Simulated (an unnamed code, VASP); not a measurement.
Mo3HS6: VASP beside the unnamed code

```
S Mo H
1.0
     3.12041    0.00000    0.00000
    -1.56020    6.15233    0.00000
     0.00000    0.00000   25.65978
S Mo H
6 3 1
Cartesian
  1.5602 4.8323 8.5000
  0.0000 2.1113 9.8133
  0.0000 5.2280 11.1732
  1.5602 2.5192 12.4757
  1.5602 5.6955 13.8854
  0.0000 2.1289 15.8373
  1.5602 0.3957 9.1567
  0.0000 0.7804 11.7018
  1.5602 1.2657 14.3401
  -0.5201 4.1797 11.9885
```

Alike in both runs: task single point; functional PBEsol; k mesh 10 × 5 × 1; occupations gaussian, width 0.1 eV; no spin polarisation.

|  | VASP | unnamed code |
| --- | --- | --- |
| version | VASP 6.6.1 | unnamed code |
| potentials or method | VASP PAW PBE potentials, release 64 (S, Mo_sv, H) | scalar-relativistic, plane waves, PAW |
| plane-wave cutoff (eV) | 400 | 550 |
| valence electrons in the cell | 79 | 79 |

|  | VASP | unnamed code | unnamed code less VASP |
| --- | --- | --- | --- |
| gap on the k mesh at the Fermi level (eV) | none | none | - |
| rms of the force components (eV/Å) | 0.916 | 0.919 | +0.0035 |

VASP's potentials were made for PBE, not for PBEsol. A gap of «none» marks a metal or a gap that the smearing closes.

Time and hardware:

- unnamed code: 27 s of wall time on 4 threads of an Intel Xeon Platinum 8259CL (Skylake/Cascade Lake), started by `dft run input.yaml --threads 4 --pin off --max-ram 10240MiB --backend cpu --events-out ev --progress --plain --runs-dir out`.

Each time is that of a single run on a shared host, so it is rough. A run may also have computed things that aren't shown. The unnamed code was a development build.
